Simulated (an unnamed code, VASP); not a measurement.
# TePb: VASP beside the unnamed code

Contents of INCAR:

```
SYSTEM = TePb
  PREC = Accurate
  ENCUT = 500
  EDIFF = 1E-6
  ISMEAR = 0
  SIGMA = 0.05
  LREAL = .FALSE.
  LASPH = .TRUE.
  NELM = 120
  ALGO = Normal
  ISIF = 2
  LWAVE = .FALSE.
  LCHARG = .FALSE.
  GGA = PS
  NBANDS = 17
  GGA_COMPAT = .FALSE.
```

File KPOINTS:

```
Automatic mesh
0
G
  8 8 8
  0 0 0
```

Contents of POSCAR:

```
TePb
1.0
    0.0000000000      3.6267679177      3.6267679177
    3.6267679177      0.0000000000      3.6267679177
    3.6267679177      3.6267679177      0.0000000000
Pb Te
1 1
Direct
    0.0000000000      0.0000000000      0.0000000000
    0.2500000000      0.2500000000      0.2500000000
```

Input for the unnamed code:

```yaml
crystal:
  lattice:
    - [0.0, 3.6267679177, 3.6267679177]
    - [3.6267679177, 0.0, 3.6267679177]
    - [3.6267679177, 3.6267679177, 0.0]
  atoms:
    - { symbol: Pb, position: [0.0, 0.0, 0.0] }
    - { symbol: Te, position: [0.25, 0.25, 0.25] }
basis:
  ecutwfc: 420
  ecutrho_ratio: 4
kpoints:
  mp_grid: { grid: [8, 8, 8] }
hamiltonian:
  xc: pbesol
scf:
  occupations: { method: gaussian, width: 0.05 }
output:
  forces: true
  stress: true
  eigenvalues: true
```

Alike in both runs: task single point; functional PBEsol; k mesh 8 × 8 × 8; occupations gaussian, width 0.05 eV; no spin polarisation.

|  | VASP | unnamed code |
| --- | --- | --- |
| version | VASP 6.6.1 | unnamed code |
| potentials or method | VASP PAW PBE potentials, release 64 (Pb_d, Te) | scalar-relativistic, plane waves, PAW |
| plane-wave cutoff (eV) | 500 | 420 |
| valence electrons in the cell | 20 | 30 |

|  | VASP | unnamed code | unnamed code less VASP |
| --- | --- | --- | --- |
| gap on the k mesh at the Fermi level (eV) | 0.49 | 0.49 | +0.003 |
| least direct gap on the mesh (eV) | 1.13 | 1.13 | +0.001 |
| pressure (GPa) | -0.5 | -0.5 | +0.02 |

VASP's potentials were made for PBE, not for PBEsol. VASP's potentials hold 20 valence electrons a cell and the unnamed code's 30, so a difference there can come from the potentials and not from the codes.

Spin-orbit coupling is off throughout.
